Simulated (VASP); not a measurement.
# PdF (CsCl type) (Pm-3m) in VASP: notebook

Runs on PdF (CsCl type). Level: PBEsol. Tasks: single point.

Everything below comes from runs of VASP 6.6.1. Logs are shortened: lines on timing, memory, paths and dates and some standing lists are left out, and cuts for length are marked.

## (1) The cell of the first run

It takes space group Pm-3m (No. 221, cubic). The conventional cell has a = 2.181 Å, b = 2.181 Å, c = 2.181 Å, α = 90.00°, β = 90.00°, γ = 90.00°. Within 2.5 Å of Pd (site symmetry m-3m) lie 8 F at 1.89 Å and 6 Pd at 2.18 Å. F (site symmetry m-3m) has 8 Pd at 1.89 Å and 6 F at 2.18 Å within 2.5 Å.

## (2) Single point, PBEsol (5.19 Å³/atom)

The input, POSCAR:

```
PdF
1.0
    2.1814964611      0.0000000000      0.0000000000
    0.0000000000      2.1814964611      0.0000000000
    0.0000000000      0.0000000000      2.1814964611
Pd F
1 1
Direct
    0.0000000000      0.0000000000      0.0000000000
    0.5000000000      0.5000000000      0.5000000000
```

The input, INCAR.step1:

```
PREC = Accurate
ENCUT = 520
EDIFF = 1E-6
ISMEAR = -1
SIGMA = 0.05
LREAL = False
LASPH = True
NELM = 120
ALGO = Normal
ISIF = 2
LWAVE = False
LCHARG = True
LMAXMIX = 4
GGA = PS
NBANDS = 16
GGA_COMPAT = False
NEDOS = 2001
LORBIT = 11
```

The input, KPOINTS.step1:

```
Automatic mesh
0
Gamma
  14 14 14
```

The input, INCAR.step2:

```
PREC = Accurate
ENCUT = 520
EDIFF = 1E-6
ISMEAR = -5
SIGMA = 0.05
LREAL = False
LASPH = True
NELM = 120
ALGO = Normal
ISIF = 2
LWAVE = False
LCHARG = False
LMAXMIX = 4
GGA = PS
LORBIT = 10
NEDOS = 1001
ICHARG = 11
GGA_COMPAT = False
```

The input, KPOINTS.step2:

```
Automatic mesh
0
Gamma
  21 21 21
```

Potentials or basis: VASP PAW PBE potentials, release 64 (Pd, F).

On the command line:

```bash
$ cat potpaw_PBE.64/Pd/POTCAR potpaw_PBE.64/F/POTCAR > POTCAR
$ cp INCAR.step1 INCAR
$ cp KPOINTS.step1 KPOINTS
$ mpirun -np 1 vasp_std > vasp.out
$ cp INCAR.step2 INCAR
$ cp KPOINTS.step2 KPOINTS
$ mpirun -np 1 vasp_std > vasp.out
```

OUTCAR:

```text
PREC = Accurate
   ENCUT = 520
   EDIFF = 1E-6
   ISMEAR = -5
   LREAL = False
   LASPH = True
   NELM = 120
   ISIF = 2
   GGA = PS
   LORBIT = 10
   ICHARG = 11

 ion  position               nearest neighbor table
   1  0.000  0.000  0.000-   2 1.89   2 1.89   2 1.89   2 1.89   2 1.89   2 1.89   2 1.89   2 1.89

   2  0.500  0.500  0.500-   1 1.89   1 1.89   1 1.89   1 1.89   1 1.89   1 1.89   1 1.89   1 1.89

  LATTYP: Found a simple cubic cell.
 ALAT       =     2.1814964611

  Lattice vectors:

 A1 = (   2.1814964611,   0.0000000000,   0.0000000000)
 A2 = (   0.0000000000,   2.1814964611,   0.0000000000)
 A3 = (   0.0000000000,   0.0000000000,   2.1814964611)

Analysis of symmetry for initial positions (statically):
=====================================================================
 Subroutine PRICEL returns:
 Original cell was already a primitive cell.

 Routine SETGRP: Setting up the symmetry group for a
 simple cubic supercell.

 Subroutine GETGRP returns: Found 48 space group operations
 (whereof 48 operations were pure point group operations)
 out of a pool of 48 trial point group operations.

The static configuration has the point symmetry O_h .

Analysis of symmetry for dynamics (positions and initial velocities):
=====================================================================
 Subroutine PRICEL returns:
 Original cell was already a primitive cell.

 Routine SETGRP: Setting up the symmetry group for a
 simple cubic supercell.

 Subroutine GETGRP returns: Found 48 space group operations
 (whereof 48 operations were pure point group operations)
 out of a pool of 48 trial point group operations.

The dynamic configuration has the point symmetry O_h .

 Subroutine INISYM returns: Found 48 space group operations
 (whereof 48 operations are pure point group operations),
 and found     1 'primitive' translations

----------------------------------------------------------------------------------------

                                     Primitive cell

  volume of cell :      10.3816

  direct lattice vectors                    reciprocal lattice vectors
     2.181496461  0.000000000  0.000000000     0.458400927  0.000000000  0.000000000
     0.000000000  2.181496461  0.000000000     0.000000000  0.458400927  0.000000000
     0.000000000  0.000000000  2.181496461     0.000000000  0.000000000  0.458400927

  length of vectors
     2.181496461  2.181496461  2.181496461     0.458400927  0.458400927  0.458400927

  position of ions in fractional coordinates (direct lattice)
     0.000000000  0.000000000  0.000000000
     0.500000000  0.500000000  0.500000000

  ion indices of the primitive-cell ions
   primitive index   ion index
                 1           1
                 2           2

----------------------------------------------------------------------------------------

 KPOINTS: Automatic mesh

Automatic generation of k-mesh.
 Grid dimensions read from file:
 generate k-points for:   21   21   21

 Generating k-lattice:

  Cartesian coordinates                     Fractional coordinates (reciprocal lattice)
     0.021828616  0.000000000  0.000000000     0.047619048  0.000000000  0.000000000
     0.000000000  0.021828616  0.000000000     0.000000000  0.047619048  0.000000000
     0.000000000  0.000000000  0.021828616     0.000000000  0.000000000  0.047619048

  Length of vectors
     0.021828616  0.021828616  0.021828616

  Shift w.r.t. Gamma in fractional coordinates (k-lattice)
     0.000000000  0.000000000  0.000000000

 TETIRR: Found   4601 inequivalent tetrahedra from    55566

 Subroutine IBZKPT returns following result:
 ===========================================

 Found    286 irreducible k-points:

 Following reciprocal coordinates:
            Coordinates               Weight
  0.000000  0.000000  0.000000      1.000000
  0.047619  0.000000  0.000000      6.000000
  0.095238  0.000000  0.000000      6.000000
  0.142857  0.000000  0.000000      6.000000
  0.190476  0.000000  0.000000      6.000000
  0.238095  0.000000  0.000000      6.000000
[... 16 lines left out ...]
  0.142857  0.095238  0.000000     24.000000
  0.190476  0.095238  0.000000     24.000000
 [... further k-points ...]
   k-points           NKPTS =    286   k-points in BZ     NKDIM =    286   number of bands    NBANDS=     12
   number of dos      NEDOS =   1001   number of ions     NIONS =      2
   total plane-waves  NPLWV =   4096
   dimension x,y,z NGX =    16 NGY =   16 NGZ =   16
   dimension x,y,z NGXF=    32 NGYF=   32 NGZF=   32
   ions per type =               1   1
   NGX,Y,Z   is equivalent  to a cutoff of  12.19, 12.19, 12.19 a.u.
   NGXF,Y,Z  is equivalent  to a cutoff of  24.39, 24.39, 24.39 a.u.
 SYSTEM =  unknown system
   PREC   = accura    normal or accurate (medium, high low for compatibility)
   ISTART =      0    job   : 0-new  1-cont  2-samecut
   ICHARG =     11    charge: 1-file 2-atom 10-const
   ISPIN  =      1    spin polarized calculation?
   LNONCOLLINEAR =      F non collinear calculations
   LSORBIT =      F    spin-orbit coupling
   LASPH  =      T    aspherical Exc in radial PAW
   ENCUT  =  520.0 eV  38.22 Ry    6.18 a.u.   4.06  4.06  4.06*2*pi/ulx,y,z
   NELM   =    120;   NELMIN=  2; NELMDL=  0     # of ELM steps
   EDIFF  = 0.1E-05   stopping-criterion for ELM
   LREAL  =      F    real-space projection
   EDIFFG = 0.1E-04   stopping-criterion for IOM
   NSW    =      0    number of steps for IOM
   IBRION =     -1    ionic relax: 0-MD 1-quasi-New 2-CG
   NFREE  =      0    steps in history (QN), initial steepest desc. (CG)
   ISIF   =      2    stress and relaxation
   ISYM   =      2    0-nonsym 1-usesym 2-fastsym
   POTIM  = 0.5000    time-step for ionic-motion
   TEBEG  =    0.0;   TEEND  =   0.0 temperature during run
   PSTRESS=    0.0 pullay stress
   NELECT =      17.0000    total number of electrons
   NUPDOWN=      -1.0000    fix difference up-down
   EMIN   =  10.00;   EMAX   =-10.00  energy-range for DOS
   EFERMI =   0.00;   METHOD = LEGACY
   ISMEAR =    -5;   SIGMA  =   0.05  broadening in eV -4-tet -1-fermi 0-gaus
   EFERMI_NEDOS =   21; number of points for ismear=-14 and -15
   IALGO  =     38    algorithm
   IMIX   =      4    mixing-type and parameters
     AMIX     =   0.40;   BMIX     =  1.00
     AMIX_MAG =   1.60;   BMIX_MAG =  1.00
  volume/ion in A,a.u.               =       5.19        35.03
  Fermi-wavevector in a.u.,A,eV,Ry     =   1.929612  3.646438 50.659959  3.723402
  Thomas-Fermi vector in A             =   2.962026
   LORBIT       =     10    0 simple, 1 ext, 2 COOP (PROOUT), +10 PAW based schemes
   GGA     = PS    functional components
   LHFCALC =     F    Hartree Fock is set to
   AEXX    =    0.0000 exact exchange contribution
   IVDW    =     0    specifies the selected vdW correction
   LEPSILON=     F    determine dielectric tensor
   LRPA    =     F    only Hartree local field effects (RPA)
 non-spin polarized calculation
 Fermi weights with tetrahedron method with Bloechl corrections
  energy-cutoff  :      520.00
  volume of cell :       10.38
 maximum number of plane-waves:       292

 number of electron      16.9999999 magnetization

 Free energy of the ion-electron system (eV)
  ---------------------------------------------------
  ext. energy  EPLUGINS =         0.00000000
  ---------------------------------------------------
  free energy    TOTEN  =         8.77978422 eV

  energy without entropy =        8.77978422  energy(sigma->0) =        8.77978422

 E-fermi :  25.3293     XC(G=0): -18.1540

 val. band max:       25.3997475432   @ k =   0.4286   0.0000   0.0000
 cond. band min:      25.3352320698   @ k =   0.3333   0.2857   0.2857
 fundamental gap:     -0.0645154734
 Fermi energy:        25.3293156612

 k-point     1 :       0.0000    0.0000    0.0000
  band No.  band energies     occupation
      1      -8.6611      2.00000
      2      13.0504      2.00000
      3      13.0504      2.00000
      4      14.5031      2.00000
      5      14.5031      2.00000
      6      14.5031      2.00000
      7      24.0938      2.00000
      8      24.0938      2.00000
      9      24.0938      2.00000
     10      28.0400      0.00000
     11      47.3783      0.00000
     12      47.3783      0.00000

 k-point     2 :       0.0476    0.0000    0.0000
  band No.  band energies     occupation
      1      -8.6107      2.00000
      2      12.8567      2.00000
      3      13.0808      2.00000
      4      14.4400      2.00000
      5      14.4400      2.00000
      6      14.6934      2.00000
      7      24.1072      2.00000
      8      24.1220      2.00000
      9      24.1220      2.00000
     10      28.1902      0.00000
     11      46.7141      0.00000
     12      47.4198      0.00000

 k-point     3 :       0.0952    0.0000    0.0000
  band No.  band energies     occupation
      1      -8.4631      2.00000
      2      12.3461      2.00000
      3      13.1705      2.00000
      4      14.2584      2.00000
      5      14.2584      2.00000
      6      15.2152      2.00000
      7      24.1463      2.00000
      8      24.2046      2.00000
      9      24.2046      2.00000
     10      28.6143      0.00000
     11      45.2304      0.00000
     12      47.5088      0.00000
[... 286 lines left out ...]
 k-point    23 :       0.1429    0.0952    0.0000
  band No.  band energies     occupation
      1      -8.0650      2.00000
      2      11.6575      2.00000
      3      12.4803      2.00000
      4      13.8601      2.00000
      5      14.4678      2.00000
      6      16.4440      2.00000
      7      23.5374      2.00000
      8      24.0800      2.00000
      9      24.9546      2.00121
     10      29.8946      0.00000
     11      43.7497      0.00000
     12      46.5201      0.00000

 k-point    24 :       0.1905    0.0952    0.0000
  band No.  band energies     occupation
      1      -7.7851      2.00000
      2      10.7999      2.00000
      3      12.5004      2.00000
      4      13.5852      2.00000
      5      14.5264      2.00000
      6      17.3662      2.00000
      7      23.4628      2.00000
      8      24.1023      2.00000
      9      25.1406      2.02911
     10      30.6624      0.00000
     11      42.2925      0.00000
     12      46.6894      0.00000

 [... further k-points ...]

------------------------ aborting loop because EDIFF is reached ----------------------------------------

  FORCE on cell =-STRESS in cart. coord.  units (eV):
  Direction    XX          YY          ZZ          XY          YZ          ZX
  --------------------------------------------------------------------------------------
  -------------------------------------------------------------------------------------
  Total       58.1373253     58.1373253     58.1373253      0.0000000     -0.0000000      0.0000000
  in kB     8972.2649880   8972.2649880   8972.2649880      0.0000000     -0.0000000      0.0000000
  external PRESSURE =    8972.2649880 kB  Pullay stress =       0.0000000 kB

 VOLUME and BASIS-vectors are now :
 -----------------------------------------------------------------------------
  energy-cutoff  :      520.00
  volume of cell :       10.38
      direct lattice vectors                 reciprocal lattice vectors
     2.181496461  0.000000000  0.000000000     0.458400927  0.000000000  0.000000000
     0.000000000  2.181496461  0.000000000     0.000000000  0.458400927  0.000000000
     0.000000000  0.000000000  2.181496461     0.000000000  0.000000000  0.458400927

 POSITION                                       TOTAL-FORCE (eV/Angst)
 -----------------------------------------------------------------------------------
      0.00000      0.00000      0.00000         0.000000      0.000000      0.000000
      1.09075      1.09075      1.09075         0.000000      0.000000      0.000000
 -----------------------------------------------------------------------------------
    total drift:                                0.000000      0.000000      0.000000

  FREE ENERGIE OF THE ION-ELECTRON SYSTEM (eV)
  ---------------------------------------------------
  free  energy   TOTEN  =         8.7797842169 eV

  energy  without entropy=        8.7797842169  energy(sigma->0) =        8.77978422

 total charge

# of ion       s       p       d       tot
------------------------------------------
    1        0.710   1.387  10.220  12.317
    2        1.829   4.648   0.000   6.476
--------------------------------------------------
tot          2.539   6.035  10.220  18.794
```

It took 34 s on 1 thread of Intel Xeon 8481C, shared host; peak memory 0.15 GiB.

Caveat: the PAW data sets were made with another functional, which shifts forces and pressure a little; an odd number of electrons without spin polarisation forces a metal; a magnetic or distorted state may lie lower.

## (3) Single point, PBEsol (9.42 Å³/atom)

This run uses another cell than the first one, of 9.42 Å³/atom.

The input, POSCAR:

```
PdF
1.0
    2.6604997870      0.0000000000      0.0000000000
    0.0000000000      2.6604997870      0.0000000000
    0.0000000000      0.0000000000      2.6604997870
Pd F
1 1
Direct
    0.0000000000      0.0000000000      0.0000000000
    0.5000000000      0.5000000000      0.5000000000
```

The input, INCAR.step1:

```
SYSTEM = PdF
PREC = Accurate
ENCUT = 520
EDIFF = 1E-6
ISMEAR = -1
SIGMA = 0.05
LREAL = .False.
LASPH = .True.
NELM = 120
ALGO = Normal
ISIF = 2
LWAVE = .False.
LCHARG = .True.
LMAXMIX = 4
GGA = PS
NBANDS = 16
GGA_COMPAT = .False.
NEDOS = 2001
LORBIT = 11
```

The input, KPOINTS.step1:

```
Automatic mesh
0
Gamma
  14 14 14
  0 0 0
```

The input, INCAR.step2:

```
SYSTEM = PdF
PREC = Accurate
ENCUT = 520
EDIFF = 1E-6
ISMEAR = -5
SIGMA = 0.05
LREAL = .False.
LASPH = .True.
NELM = 120
ALGO = Normal
ISIF = 2
LWAVE = .False.
LCHARG = .False.
LMAXMIX = 4
GGA = PS
LORBIT = 11
NEDOS = 1001
ICHARG = 11
GGA_COMPAT = .False.
```

The input, KPOINTS.step2:

```
Automatic mesh
0
Gamma
  21 21 21
  0 0 0
```

Potentials or basis: VASP PAW PBE potentials, release 64 (Pd, F).

On the command line:

```bash
$ cat potpaw_PBE.64/Pd/POTCAR potpaw_PBE.64/F/POTCAR > POTCAR
$ cp INCAR.step1 INCAR
$ cp KPOINTS.step1 KPOINTS
$ mpirun -np 1 vasp_std > vasp.out
$ cp INCAR.step2 INCAR
$ cp KPOINTS.step2 KPOINTS
$ mpirun -np 1 vasp_std > vasp.out
```

It took 55 s on 1 thread of Intel Xeon (Emerald Rapids), shared host; peak memory 0.19 GiB.

The run converged. Its results:

| Item | Value |
| --- | --- |
| Valence electrons inside the program's atomic spheres | Pd 9.47; F 6.05 |

Levels at points of the mesh, in eV from the Fermi level:
| k point | band 7 | band 8 | band 9 | band 10 | band 11 | band 12 |
| --- | --- | --- | --- | --- | --- | --- |
| (0.00, 0.00, 0.00) | -1.04 | -0.34 | -0.34 | -0.34 | 18.69 | 18.69 |

Caveat: the PAW data sets were made with another functional, which shifts forces and pressure a little; an odd number of electrons without spin polarisation forces a metal; a magnetic or distorted state may lie lower.

## (4) Single point, PBEsol

This run uses another cell than the first one, of 12.07 Å³/atom.

The input, POSCAR:

```
PdF
1.0
    2.8902252727      0.0000000000      0.0000000000
    0.0000000000      2.8902252727      0.0000000000
    0.0000000000      0.0000000000      2.8902252727
Pd F
1 1
Direct
    0.0000000000      0.0000000000      0.0000000000
    0.5000000000      0.5000000000      0.5000000000
```

The input, INCAR.step1:

```
PREC = Accurate
ENCUT = 520
EDIFF = 1E-6
ISMEAR = -1
SIGMA = 0.05
LREAL = F
LASPH = T
NELM = 120
ALGO = Normal
ISIF = 2
LWAVE = F
LCHARG = T
LMAXMIX = 4
GGA = PS
NBANDS = 16
GGA_COMPAT = F
NEDOS = 2001
LORBIT = 11
```

The input, KPOINTS.step1:

```
regular mesh
0
Gamma
  14 14 14
```

The input, INCAR.step2:

```
PREC = Accurate
ENCUT = 520
EDIFF = 1E-6
ISMEAR = -5
SIGMA = 0.05
LREAL = F
LASPH = T
NELM = 120
ALGO = Normal
ISIF = 2
LWAVE = F
LCHARG = F
LMAXMIX = 4
GGA = PS
LORBIT = 11
NBANDS = 16
NEDOS = 1001
ICHARG = 11
GGA_COMPAT = F
```

The input, KPOINTS.step2:

```
regular mesh
0
Gamma
  21 21 21
```

On the command line:

```bash
$ cat potpaw_PBE.64/Pd/POTCAR potpaw_PBE.64/F/POTCAR > POTCAR
$ cp INCAR.step1 INCAR
$ cp KPOINTS.step1 KPOINTS
$ mpirun -np 1 vasp_std > vasp.out
$ cp INCAR.step2 INCAR
$ cp KPOINTS.step2 KPOINTS
$ mpirun -np 1 vasp_std > vasp.out
```

It took 77 s on 1 thread of Intel Xeon 8481C, shared host; peak memory 0.22 GiB.

The run converged. Its results:

```yaml
Valence_electrons_inside_the_program's_atomic_spheres: Pd 9.00; F 5.97
```

Levels at points of the mesh, in eV from the Fermi level:
```csv
k point,band 5,band 6,band 7,band 8,band 9,band 10,band 11,band 12,band 13,band 14
"(0.00, 0.00, 0.00)",-3.12,-3.12,-1.13,-0.21,-0.21,-0.21,17.10,17.10,17.39,17.39
```

Caveat: the PAW data sets were made with another functional, which shifts forces and pressure a little; an odd number of electrons without spin polarisation forces a metal; a magnetic or distorted state may lie lower.
